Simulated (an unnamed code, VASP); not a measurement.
# Lu in VASP and in the unnamed code

```
Lu
1.0
     3.50990    0.00000    0.00000
    -1.75495    3.03966    0.00000
     0.00000    0.00000    5.67793
Lu
2
Direct
  0.33333 0.66667 0.25000
  0.66667 0.33333 0.75000
```

Change from the starting cell: zz strain of +2 %.

Alike in both runs: task single point; functional PBEsol; k mesh 13 × 13 × 8; occupations fermi-dirac, width 0.03 eV; no spin polarisation.

```csv
,VASP,unnamed code
version,VASP 6.6.1,unnamed code
potentials or method,"VASP PAW PBE potentials, release 64 (Lu), cutoff 520 eV","all-electron LAPW, scalar-relativistic"
```

VASP gave:

* pressure (GPa): -3.8
* traceless stress, the component that is largest in VASP (GPa): -1.59

Which values does the unnamed code return?

Pressure (GPa): -4.1; traceless stress, the component that is largest in VASP (GPa): -1.59.

VASP's potentials were made for PBE, not for PBEsol. The unnamed code ran all-electron here, and VASP with PAW potentials.

Spin-orbit coupling is off throughout.

Cost of the runs:

|  | VASP | unnamed code |
| --- | --- | --- |
| wall time | not given | 79 s |
| run on | 1 core | 1 thread |
| processor | Intel Xeon 6975P-C (Granite Rapids) | Arm Neoverse N1 |
| launch command | `mpirun -np 1 vasp_std > vasp.out` | `dft run input.yaml --threads 1 --pin off --max-ram 3072MiB --backend cpu --events-out ev --progress --plain --runs-dir out` |

Each time is that of a single run on a shared host, so it is rough. A run may also have computed things that aren't shown. The unnamed code was a development build.
